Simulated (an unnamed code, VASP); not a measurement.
**MnSb in VASP and in the unnamed code**

Contents of INCAR:

```
SYSTEM = MnSb
  ALGO = Normal
  EDIFF = 1E-7
  ENCUT = 520
  GGA = PS
  ISIF = 2
  ISMEAR = -1
  ISPIN = 2
  LASPH = .TRUE.
  LCHARG = .FALSE.
  LMAXMIX = 4
  LORBIT = 11
  LREAL = .FALSE.
  LWAVE = .FALSE.
  MAGMOM = 0 0 4 4
  NBANDS = 30
  NELM = 150
  PREC = Accurate
  SIGMA = 0.05
```

File KPOINTS:

```
k-points
0
G
  7 7 5
  0 0 0
```

File POSCAR:

```
MnSb
1.0
    4.1221468118      0.0000000000      0.0000000000
   -2.0610734059      3.5698838571      0.0000000000
    0.0000000000      0.0000000000      5.7412068848
Sb Mn
2 2
Direct
    0.6666666667      0.3333333333      0.7500000000
    0.3333333333      0.6666666667      0.2500000000
    0.0000000000      0.0000000000      0.5000000000
    0.0000000000      0.0000000000      0.0000000000
```

input.yaml

```yaml
crystal:
  lattice:
    - [4.1221468118, 0.0, 0.0]
    - [-2.0610734059, 3.5698838571, 0.0]
    - [0.0, 0.0, 5.7412068848]
  atoms:
    - { symbol: Sb, position: [0.6666666667, 0.3333333333, 0.75] }
    - { symbol: Sb, position: [0.3333333333, 0.6666666667, 0.25] }
    - { symbol: Mn, position: [0.0, 0.0, 0.5], spin: 4.0 }
    - { symbol: Mn, position: [0.0, 0.0, 0.0], spin: 4.0 }
hamiltonian:
  xc: pbesol
  pseudopotentials: { kind: paw }
magnetization:
  spin_polarized: true
kpoints:
  mp_grid: { grid: [7, 7, 5] }
scf:
  occupations: { method: fermi_dirac, width: 0.05 }
output:
  forces: true
  stress: true
  eigenvalues: true
```

Alike in both runs: task single point; functional PBEsol; k mesh 7 × 7 × 5; occupations fermi-dirac, width 0.05 eV; collinear spin.

|  | VASP | unnamed code |
| --- | --- | --- |
| version | VASP 6.6.1 | unnamed code |
| potentials or method | VASP PAW PBE potentials, release 64 (Sb, Mn_pv) | unnamed-code PAW |
| plane-wave cutoff (eV) | 520 | 420 |
| valence electrons in the cell | 36 | 60 |

```tsv
	VASP	unnamed code	unnamed code less VASP
gap on the k mesh at the Fermi level (eV)	none	none	-
pressure (GPa)	-6.3	-6.3	-0.07
traceless stress, the component that is largest in VASP (GPa)	-0.86	-0.84	+0.015
net moment per atom (μB)	1.64	1.64	+0.002
size of the moment on the site where the two differ most (μB)	3.32	3.35	+0.029
```

VASP's potentials were made for PBE, not for PBEsol. Site moments also hang on the region over which each program counts them. A gap of «none» marks a metal or a gap that the smearing closes. VASP's potentials hold 36 valence electrons a cell and the unnamed code's 60, so a difference there can come from the potentials and not from the codes.

Neither program's run includes spin-orbit coupling.

How long it took:

|  | VASP | unnamed code |
| --- | --- | --- |
| wall time | not given | 8.6 s |
| run on | 1 core | 2 threads |
| processor | virtual AMD Turin | Arm Neoverse V1 |
| launch command | `mpirun -np 1 vasp_std > vasp.out` | `dft run input.yaml --threads 2 --pin off --max-ram 5632MiB --backend cpu --events-out ev --progress --plain --runs-dir out` |

Each time is that of a single run on a host shared with other jobs, which can slow it. A run may also have computed things that aren't shown. The unnamed code was a development build.
